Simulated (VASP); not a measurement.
# SiMo11S24 (a cell with a defect) in VASP: electric field gradients with PBE

Aim: the electric field gradients of SiMo11S24 (a cell with a defect) with PBE.

Program: VASP 6.6.1. These are calculated values, not measurements. Logs are shortened: lines on timing, memory, paths and dates and some standing lists are left out, and cuts for length are marked.

## 1. The cell of the first run

The cell holds a defect, 36 atoms: a = 9.507 Å, b = 6.338 Å, c = 12.324 Å, α = 90.00°, β = 90.00°, γ = 120.00°.

## 2. Electric field gradients, PBE

Contents of INCAR:

```
SYSTEM = SiMo11S24
PREC     = Accurate       ! precision mode
ENCUT    = 520            ! plane-wave cutoff, eV
EDIFF    = 1E-8           ! SCF threshold, eV
ISMEAR   = -1             ! smearing method
SIGMA    = 0.01           ! smearing width, eV
LREAL    = Auto         
LASPH    = .True.         ! aspherical terms in the spheres
NELM     = 80             ! most SCF steps
ALGO     = Normal         ! electronic algorithm
ISIF     = 2              ! what is computed and relaxed
LWAVE    = .False.        ! write WAVECAR
LCHARG   = .False.        ! write CHGCAR
GGA      = PE             ! functional
LEFG     = .True.       
NBANDS   = 175            ! bands
LUSENCCL = .False.
```

Contents of KPOINTS:

```
regular mesh
0
Gamma
  3 4 2
  0 0 0
```

Contents of POSCAR:

```
SiMo11S24
1.0
    9.5070000000      0.0000000000      0.0000000000
   -3.1690000000      5.4888690092      0.0000000000
    0.0000000000      0.0000000000     12.3240000000
Si Mo S
1 11 24
Direct
    0.1111111111      0.3333333334      0.2500000000
    0.1111111111      0.8333333334      0.2500000000
    0.4444444444      0.3333333334      0.2500000000
    0.4444444444      0.8333333334      0.2500000000
    0.7777777778      0.3333333334      0.2500000000
    0.7777777778      0.8333333334      0.2500000000
    0.2222222222      0.1666666666      0.7500000000
    0.2222222222      0.6666666666      0.7500000000
    0.5555555556      0.1666666666      0.7500000000
    0.5555555556      0.6666666666      0.7500000000
    0.8888888889      0.1666666666      0.7500000000
    0.8888888889      0.6666666666      0.7500000000
    0.1111111111      0.3333333334      0.6230000000
    0.1111111111      0.8333333334      0.6230000000
    0.4444444444      0.3333333334      0.6230000000
    0.4444444444      0.8333333334      0.6230000000
    0.7777777778      0.3333333334      0.6230000000
    0.7777777778      0.8333333334      0.6230000000
    0.2222222222      0.1666666666      0.1230000000
    0.2222222222      0.6666666666      0.1230000000
    0.5555555556      0.1666666666      0.1230000000
    0.5555555556      0.6666666666      0.1230000000
    0.8888888889      0.1666666666      0.1230000000
    0.8888888889      0.6666666666      0.1230000000
    0.1111111111      0.3333333334      0.8770000000
    0.1111111111      0.8333333334      0.8770000000
    0.4444444444      0.3333333334      0.8770000000
    0.4444444444      0.8333333334      0.8770000000
    0.7777777778      0.3333333334      0.8770000000
    0.7777777778      0.8333333334      0.8770000000
    0.2222222222      0.1666666666      0.3770000000
    0.2222222222      0.6666666666      0.3770000000
    0.5555555556      0.1666666666      0.3770000000
    0.5555555556      0.6666666666      0.3770000000
    0.8888888889      0.1666666666      0.3770000000
    0.8888888889      0.6666666666      0.3770000000
```

Potentials or basis: VASP PAW PBE potentials, release 64 (Si, Mo_sv, S).

Launch:

```bash
> cat potpaw_PBE.64/Si/POTCAR potpaw_PBE.64/Mo_sv/POTCAR potpaw_PBE.64/S/POTCAR > POTCAR
> mpirun -np 1 vasp_std > vasp.out
```

OUTCAR:

```text
SYSTEM = SiMo11S24
   PREC = Accurate
   ENCUT = 520
   EDIFF = 1E-8
   ISMEAR = -1
   LREAL = Auto
   LASPH = .True.
   NELM = 80
   ISIF = 2
   GGA = PE

 ion  position               nearest neighbor table
   1  0.111  0.333  0.250-  20 2.41  32 2.41  23 2.41  35 2.41  19 2.41  31 2.41   3 3.17   5 3.17
                             4 3.17   6 3.17   2 3.17   2 3.17
   2  0.111  0.833  0.250-  19 2.41  31 2.41  24 2.41  36 2.41  32 2.41  20 2.41   4 3.17   6 3.17
                             3 3.17   5 3.17   1 3.17   1 3.17
   3  0.444  0.333  0.250-  22 2.41  34 2.41  31 2.41  19 2.41  33 2.41  21 2.41   1 3.17   2 3.17
                             4 3.17   4 3.17   6 3.17   5 3.17
   4  0.444  0.833  0.250-  21 2.41  33 2.41  32 2.41  20 2.41  22 2.41  34 2.41   2 3.17   1 3.17
                             3 3.17   3 3.17   5 3.17   6 3.17
   5  0.778  0.333  0.250-  24 2.41  36 2.41  33 2.41  21 2.41  35 2.41  23 2.41   1 3.17   2 3.17
                             6 3.17   6 3.17   4 3.17   3 3.17
   6  0.778  0.833  0.250-  23 2.41  35 2.41  34 2.41  22 2.41  24 2.41  36 2.41   2 3.17   1 3.17
                             5 3.17   5 3.17   3 3.17   4 3.17
   7  0.222  0.167  0.750-  14 2.41  26 2.41  15 2.41  27 2.41  13 2.41  25 2.41  11 3.17  12 3.17
                             8 3.17   8 3.17  10 3.17   9 3.17
   8  0.222  0.667  0.750-  13 2.41  25 2.41  16 2.41  28 2.41  26 2.41  14 2.41  12 3.17  11 3.17
                             7 3.17   7 3.17   9 3.17  10 3.17
   9  0.556  0.167  0.750-  16 2.41  28 2.41  17 2.41  29 2.41  15 2.41  27 2.41  11 3.17  12 3.17
[... 29 lines left out ...]
  35  0.889  0.167  0.377-   6 2.41   1 2.41   5 2.41
  36  0.889  0.667  0.377-   5 2.41   2 2.41   6 2.41

  Warning from LATTYP: Monoclinic adjustment (A1->A3, A2->A1, A3->A2)!
  Warning from LATTYP: Got some problem with cell dimensions!
  Tried to take original basis but could not verify dimensions!
  LATTYP: Found a simple monoclinic cell.
 ALAT       =     6.3380000000
 B/A-ratio  =     1.9444619754
 C/A-ratio  =     1.3228756555
 COS(beta)  =    -0.1889822365

  Lattice vectors:

 A1 = (  -3.1690000000,   5.4888690092,   0.0000000000)
 A2 = (   0.0000000000,   0.0000000000, -12.3240000000)
 A3 = (  -6.3380000000,  -5.4888690092,   0.0000000000)

Analysis of symmetry for initial positions (statically):
=====================================================================
 Subroutine PRICEL returns:
 Original cell was already a primitive cell.

 Routine SETGRP: Setting up the symmetry group for a
 simple monoclinic supercell.

 Subroutine GETGRP returns: Found  2 space group operations
 (whereof  1 operations were pure point group operations)
 out of a pool of  4 trial point group operations.

The static configuration has the point symmetry C_1 .
 The point group associated with its full space group is C_1h.

Analysis of symmetry for dynamics (positions and initial velocities):
=====================================================================
 Subroutine PRICEL returns:
 Original cell was already a primitive cell.

 Routine SETGRP: Setting up the symmetry group for a
 simple monoclinic supercell.

 Subroutine GETGRP returns: Found  2 space group operations
 (whereof  1 operations were pure point group operations)
 out of a pool of  4 trial point group operations.

The dynamic configuration has the point symmetry C_1 .
 The point group associated with its full space group is C_1h.

 Subroutine INISYM returns: Found  2 space group operations
 (whereof  1 operations are pure point group operations),
 and found     1 'primitive' translations

----------------------------------------------------------------------------------------

                                     Primitive cell

  volume of cell :     643.0993

  direct lattice vectors                    reciprocal lattice vectors
     9.507000000  0.000000000  0.000000000     0.105185653  0.060728965 -0.000000000
    -3.169000000  5.488869009  0.000000000     0.000000000  0.182186895  0.000000000
     0.000000000  0.000000000 12.324000000     0.000000000 -0.000000000  0.081142486

[... 147 lines left out ...]
   ISYM   =      2    0-nonsym 1-usesym 2-fastsym
   POTIM  = 0.5000    time-step for ionic-motion
   TEBEG  =    0.0;   TEEND  =   0.0 temperature during run
   PSTRESS=    0.0 pullay stress
   NELECT =     302.0000    total number of electrons
   NUPDOWN=      -1.0000    fix difference up-down
   EMIN   =  10.00;   EMAX   =-10.00  energy-range for DOS
   EFERMI =   0.00;   METHOD = LEGACY
   ISMEAR =    -1;   SIGMA  =   0.01  broadening in eV -4-tet -1-fermi 0-gaus
   EFERMI_NEDOS =   21; number of points for ismear=-14 and -15
   IALGO  =     38    algorithm
   IMIX   =      4    mixing-type and parameters
     AMIX     =   0.40;   BMIX     =  1.00
     AMIX_MAG =   1.60;   BMIX_MAG =  1.00
  volume/ion in A,a.u.               =      17.86       120.55
  Fermi-wavevector in a.u.,A,eV,Ry     =   1.272480  2.404639 22.030643  1.619207
  Thomas-Fermi vector in A             =   2.405357
   LORBIT       =      0    0 simple, 1 ext, 2 COOP (PROOUT), +10 PAW based schemes
   GGA     = PE    functional components
   LHFCALC =     F    Hartree Fock is set to
   AEXX    =    0.0000 exact exchange contribution
   IVDW    =     0    specifies the selected vdW correction
   LEPSILON=     F    determine dielectric tensor
   LRPA    =     F    only Hartree local field effects (RPA)
 non-spin polarized calculation
  energy-cutoff  :      520.00
  volume of cell :      643.10
 maximum number of plane-waves:     17358
   NGX = 35   NGY = 23   NGZ = 45

 number of electron     301.9999982 magnetization

 Free energy of the ion-electron system (eV)
  ---------------------------------------------------
  ext. energy  EPLUGINS =         0.00000000
  ---------------------------------------------------
  free energy    TOTEN  =      -251.77718520 eV

  energy without entropy =     -251.77349012  energy(sigma->0) =     -251.77533766

 E-fermi :   7.2215     XC(G=0): -10.7576

 val. band max:        7.0833523717   @ k =   0.0000   0.0000   0.5000
 cond. band min:       7.2234624225   @ k =   0.0000   0.5000   0.0000
 fundamental gap:      0.1401100508
 Fermi energy:         7.2214704124

 k-point     1 :       0.0000    0.0000    0.0000
  band No.  band energies     occupation
      1     -54.1516      2.00000
      2     -54.1236      2.00000
      3     -54.1199      2.00000
      4     -54.1138      2.00000
      5     -54.1125      2.00000
      6     -54.1083      2.00000
[... 2313 lines left out ...]
    162       8.9484      0.00000
    163       8.9549      0.00000
 [bands above 163 left out]

------------------------ aborting loop because EDIFF is reached ----------------------------------------

  FORCE on cell =-STRESS in cart. coord.  units (eV):
  Direction    XX          YY          ZZ          XY          YZ          ZX
  --------------------------------------------------------------------------------------
  -------------------------------------------------------------------------------------
  Total       10.9373458     11.0786922      1.1386307     -0.5512340      0.0000000      0.0000000
  in kB       27.2486177     27.6007593      2.8367132     -1.3733098      0.0000000      0.0000000
  external PRESSURE =      19.2286967 kB  Pullay stress =       0.0000000 kB

 VOLUME and BASIS-vectors are now :
 -----------------------------------------------------------------------------
  energy-cutoff  :      520.00
  volume of cell :      643.10
      direct lattice vectors                 reciprocal lattice vectors
     9.507000000  0.000000000  0.000000000     0.105185653  0.060728965 -0.000000000
    -3.169000000  5.488869009  0.000000000     0.000000000  0.182186895  0.000000000
     0.000000000  0.000000000 12.324000000     0.000000000 -0.000000000  0.081142486

 POSITION                                       TOTAL-FORCE (eV/Angst)
 -----------------------------------------------------------------------------------
     -0.00000      1.82962      3.08100         0.059051      0.057278      0.000000
     -1.58450      4.57406      3.08100         0.254226      0.152229      0.000000
      3.16900      1.82962      3.08100         0.793756     -0.022520      0.000000
      1.58450      4.57406      3.08100         0.496099      0.654981      0.000000
      6.33800      1.82962      3.08100        -0.960977      0.224547      0.000000
      4.75350      4.57406      3.08100        -0.394077     -0.991241      0.000000
[... 28 lines left out ...]
      7.92250      0.91481      4.64615         0.483340      0.281028     -0.729980
      6.33800      3.65925      4.64615        -0.028812     -0.011295     -0.176788
 -----------------------------------------------------------------------------------
    total drift:                                0.000012      0.000003     -0.000000

  FREE ENERGIE OF THE ION-ELECTRON SYSTEM (eV)
  ---------------------------------------------------
  free  energy   TOTEN  =      -251.7771852035 eV

  energy  without entropy=     -251.7734901218  energy(sigma->0) =     -251.77533766

 Electric field gradients (V/A^2)
---------------------------------------------------------------------
 ion       V_xx      V_yy      V_zz      V_xy      V_xz      V_yz
---------------------------------------------------------------------
   1       7.312     8.130   -15.441    -1.003    -0.000    -0.000
   2      58.816    43.512  -102.328    11.699    -0.000    -0.000
   3      49.152    50.003   -99.155    -7.238     0.000     0.000
   4      35.597    56.910   -92.507    -7.117     0.000    -0.000
   5      38.064    62.692  -100.756     5.892     0.000     0.000
   6      61.448    34.503   -95.951    -5.638     0.000     0.000
[... 28 lines left out ...]
  35      18.932    14.415   -33.347     1.516   -13.892    -6.291
  36      27.565    28.362   -55.927     0.152     1.335    -1.466
---------------------------------------------------------------------

 Electric field gradients after diagonalization (V/A^2)
 (convention: |V_zz| > |V_xx| > |V_yy|)
----------------------------------------------------------------------
 ion       V_xx      V_yy      V_zz     asymmetry (V_yy - V_xx)/ V_zz
----------------------------------------------------------------------
   1       8.804     6.638   -15.441       0.140
   2      65.143    37.185  -102.328       0.273
   3      56.827    42.327   -99.155       0.146
   4      59.068    33.439   -92.507       0.277
   5      64.029    36.727  -100.756       0.271
   6      62.580    33.372   -95.951       0.304
[... 28 lines left out ...]
  35      23.449    13.996   -37.446       0.252
  36      28.407    27.566   -55.974       0.015
----------------------------------------------------------------------

           NMR quadrupolar parameters

 Cq : quadrupolar parameter    Cq=e*Q*V_zz/h
 eta: asymmetry parameters     (V_yy - V_xx)/ V_zz
 Q  : nuclear electric quadrupole moment in mb (millibarn)
----------------------------------------------------------------------
 ion       Cq(MHz)       eta       Q (mb)
----------------------------------------------------------------------
   1      -0.037       0.140       1.000
   2      -0.247       0.273       1.000
   3      -0.240       0.146       1.000
   4      -0.224       0.277       1.000
   5      -0.244       0.271       1.000
   6      -0.232       0.304       1.000
[... 28 lines left out ...]
  35      -0.091       0.252       1.000
  36      -0.135       0.015       1.000
----------------------------------------------------------------------
```

It took 3.2 min on 1 × NVIDIA H100 80GB with 1 thread of Intel Xeon 8481C, shared host; peak memory 2 GiB.

What came out:

- Free energy: -251.7772 eV
- Pressure: 1.9 GPa
- Largest force: 1.067 eV/Å
- Band gap on the k mesh: zero (bands 151 and 152 overlap by 0.02 eV)
- Largest electric field gradient by atom: Si -15.4; Mo -102.3, -99.2, -92.5, -100.8, -96.0, -78.7, -78.9, -78.3, -77.3, -78.4, -77.1; S -52.6, -50.7, -50.2, -50.3, -50.5, -35.0, -33.6, -41.8, -52.1, -37.4, -56.0 (each value once) V/Å²

Forces in eV/Å, atoms in the order of the input:
```
Si   0.059  0.057  0.000
Mo   0.254  0.152  0.000
Mo   0.794 -0.023  0.000
Mo   0.496  0.655  0.000
Mo  -0.961  0.225  0.000
Mo  -0.394 -0.991  0.000
Mo  -0.001  0.002  0.000
Mo   0.000 -0.003  0.000
Mo  -0.008 -0.010  0.000
Mo  -0.001  0.006  0.000
Mo   0.010  0.012  0.000
Mo   0.002 -0.003  0.000
S   -0.003 -0.002  0.099
S    0.012  0.007  0.057
S    0.000 -0.009  0.060
S   -0.009  0.003  0.065
S    0.001 -0.001  0.067
S   -0.002  0.000  0.073
S   -0.339  0.117  0.681
S   -0.099 -0.381  0.651
S   -0.054 -0.056  0.206
S   -0.088  0.012  0.123
S    0.483  0.281  0.730
S   -0.029 -0.011  0.177
S   -0.003 -0.002 -0.099
S    0.012  0.007 -0.057
S    0.000 -0.009 -0.060
S   -0.009  0.003 -0.065
S    0.001 -0.001 -0.067
S   -0.002  0.000 -0.073
S   -0.339  0.117 -0.681
S   -0.099 -0.381 -0.651
S   -0.054 -0.056 -0.206
S   -0.088  0.012 -0.123
S    0.483  0.281 -0.730
S   -0.029 -0.011 -0.177
```

Electric field gradients, principal values (V/Å²):
| atom | least | middle | greatest (by size) |
| --- | --- | --- | --- |
| 1 Si | 6.638 | 8.804 | -15.441 |
| 2 Mo | 37.185 | 65.143 | -102.328 |
| 3 Mo | 42.327 | 56.827 | -99.155 |
| 4 Mo | 33.439 | 59.068 | -92.507 |
| 5 Mo | 36.727 | 64.029 | -100.756 |
| 6 Mo | 33.372 | 62.580 | -95.951 |
| 7 Mo | 39.222 | 39.465 | -78.687 |
| 8 Mo | 39.237 | 39.644 | -78.880 |
| 9 Mo | 38.649 | 39.629 | -78.278 |
| 10 Mo | 38.264 | 39.042 | -77.306 |
| 11 Mo | 38.740 | 39.618 | -78.358 |
| 12 Mo | 38.096 | 38.988 | -77.085 |
| 13 S | 26.247 | 26.360 | -52.607 |
| 14 S | 25.115 | 25.631 | -50.746 |
| 15 S | 24.976 | 25.265 | -50.241 |
| 16 S | 24.995 | 25.333 | -50.328 |
| 17 S | 25.154 | 25.349 | -50.502 |
| 18 S | 25.150 | 25.304 | -50.454 |
| 19 S | 14.854 | 20.143 | -34.997 |
| 20 S | 13.990 | 19.593 | -33.584 |
| 21 S | 16.806 | 25.012 | -41.818 |
| 22 S | 23.883 | 28.238 | -52.121 |
| 23 S | 13.996 | 23.449 | -37.446 |
| 24 S | 27.566 | 28.407 | -55.974 |
| 25 S | 26.247 | 26.360 | -52.607 |
| 26 S | 25.115 | 25.631 | -50.746 |
| 27 S | 24.976 | 25.265 | -50.241 |
| 28 S | 24.995 | 25.333 | -50.328 |
| 29 S | 25.154 | 25.349 | -50.502 |
| 30 S | 25.150 | 25.304 | -50.454 |
| 31 S | 14.854 | 20.143 | -34.997 |
| 32 S | 13.990 | 19.593 | -33.584 |
| 33 S | 16.806 | 25.012 | -41.818 |
| 34 S | 23.883 | 28.238 | -52.121 |
| 35 S | 13.996 | 23.449 | -37.446 |
| 36 S | 27.566 | 28.407 | -55.974 |

Caveat: without QUAD_EFG the Cq values of the log hold for a quadrupole moment of 1 mb, not for the nuclei.

The gap in the log of VASP goes by the Fermi energy; the results here count the filled bands.